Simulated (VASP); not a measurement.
## Y2F: relaxation of cell and atoms with PBE

The system is Y2F.

```
CELL_PARAMETERS angstrom
5.44000 0.00000 0.00000
0.00000 6.93000 0.00000
0.00000 0.00000 5.98000
ATOMIC_POSITIONS crystal
Y 0.25000 0.37500 0.58000
Y 0.75000 0.37500 0.92000
Y 0.75000 0.62500 0.42000
Y 0.25000 0.62500 0.08000
Y 0.75000 0.12500 0.42000
Y 0.25000 0.12500 0.08000
Y 0.75000 0.87500 0.92000
Y 0.25000 0.87500 0.58000
F 0.00000 0.37500 0.25000
F 0.00000 0.62500 0.75000
F 0.50000 0.12500 0.75000
F 0.50000 0.87500 0.25000
```

- Program: VASP 6.6.1
- Task: relaxation of cell and atoms
- Functional: PBE
- Potentials or basis: VASP PAW PBE potentials, release 64 (Y_sv, F)
- Cutoff: 600 eV
- k mesh: 3 × 3 × 3
- Occupations: gaussian, width 0.2 eV
- Spin: no spin polarisation
- Dipole correction: no
- Further INCAR settings: ALGO = Normal; EDIFF = 1e-07; IBRION = 2; EDIFFG = -0.08; NSW = 36; ISIF = 3

```json
{"Relaxed volume": "22.32 Å³/atom", "Relaxed cell": "a = 5.677 Å, b = 7.402 Å, c = 6.374 Å, α = 90.00°, β = 90.00°, γ = 90.00°", "Space group after relaxing (to 0.1 Å)": "Pbcn (No. 60)", "Energy gained by relaxing": "135.1 meV/atom", "Ionic steps": "5", "Pressure after relaxing": "-0.1 GPa", "Largest force after relaxing": "0.069 eV/Å", "Band gap on the k mesh": "zero (bands 58 and 59 overlap by 0.04 eV)"}
```

Forces on the atoms (eV/Å):
```
Y    0.050 -0.047 -0.008
Y   -0.050 -0.047  0.008
Y   -0.050  0.047  0.008
Y    0.050  0.047 -0.008
Y    0.050  0.047  0.008
Y   -0.050  0.047 -0.008
Y    0.050 -0.047  0.008
Y   -0.050 -0.047 -0.008
F    0.000 -0.033  0.000
F    0.000  0.033  0.000
F    0.000  0.033  0.000
F    0.000 -0.033  0.000
```

Stress tensor (GPa, compression positive):
```
-0.42  0.00  0.00
 0.00  0.14  0.00
 0.00  0.00 -0.15
```

Step by step:
```tsv
step	energy change (eV)	largest force (eV/Å)	pressure (GPa)	volume (Å³)
1	0.0000	0.2948	13.71	225.44
2	-1.4822	0.0625	-2.81	282.01
3	-1.6122	0.0891	0.02	267.23
4	-1.6122	0.0870	-0.17	268.12
5	-1.6209	0.0690	-0.14	267.86
```

Final structure:
```cif
data_structure
_symmetry_space_group_name_H-M 'P 1'
_symmetry_Int_Tables_number 1
_cell_length_a 5.6772
_cell_length_b 7.4021
_cell_length_c 6.3741
_cell_angle_alpha 90.000
_cell_angle_beta 90.000
_cell_angle_gamma 90.000
_cell_volume 267.86
loop_
_atom_site_label
_atom_site_type_symbol
_atom_site_fract_x
_atom_site_fract_y
_atom_site_fract_z
_atom_site_occupancy
Y1 Y 0.25239 0.37402 0.58042 1
Y2 Y 0.74761 0.37402 0.91958 1
Y3 Y 0.74761 0.62598 0.41958 1
Y4 Y 0.25239 0.62598 0.08042 1
Y5 Y 0.75239 0.12598 0.41958 1
Y6 Y 0.24761 0.12598 0.08042 1
Y7 Y 0.75239 0.87402 0.91958 1
Y8 Y 0.24761 0.87402 0.58042 1
F1 F 0.00000 0.37420 0.25000 1
F2 F 0.00000 0.62580 0.75000 1
F3 F 0.50000 0.12580 0.75000 1
F4 F 0.50000 0.87420 0.25000 1
```

Levels at points of the mesh, in eV from the Fermi level:
| k point | band 55 | band 56 | band 57 | band 58 | band 59 | band 60 | band 61 | band 62 |
| --- | --- | --- | --- | --- | --- | --- | --- | --- |
| (0.00, 0.00, 0.00) | -0.59 | -0.57 | -0.52 | -0.52 | -0.04 | 0.58 | 1.25 | 1.42 |

Run time: 23 min on 1 thread of Oxide Virtual Turin-like Processor, on a shared host, peak memory 0.38 GiB.

Caveat: the k points lie up to 0.37 Å⁻¹ apart in the final cell; the volume moved by over 15 % at a fixed basis, so the end points are rough; the relaxation stopped at a loose force limit of 0.08 eV/Å, so its end isn't a converged minimum.
